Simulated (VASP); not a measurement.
Runs of VASP 6.6.1 on KF. The structure is that of space group Fm-3m (No. 225), or close to it. The cells are those of the table. 

```tsv
level	cell	k mesh	cutoff (eV)	gap on the mesh (eV)	pressure (GPa)
r2SCAN	a = 3.834 Å, angles 60.0°, 2 atoms	8 × 8 × 8	660	(b)	-1.9
r2SCAN	a = 3.684 Å, angles 60.0°, 2 atoms	8 × 8 × 8	660	(a)	2.5
PBE	a = 3.755 Å, angles 60.0°, 2 atoms	6 × 6 × 6	600	6.27	(c)
PBE	a = 3.908 Å, angles 60.0°, 2 atoms	6 × 6 × 6	600	5.67	-1.5
```

Alike in all rows: task single point; potentials or basis VASP PAW PBE potentials, release 64 (K_sv, F); no spin polarisation; smearing gaussian 0.01 eV.

Q: Fill in the values left out.

A: (a) 7.26; (b) 6.61; (c) 2.1.

Caveats: the PAW data sets were made with another functional, which shifts forces and pressure a little (at least some runs).

A k mesh can miss the band edges.

Run times: 4 timed runs behind this (inputs of 2 atoms) needed 9.3 to 66 s of wall time each, on one MPI rank of Intel Xeon 8481C. The hosts were shared, so the times are rough.
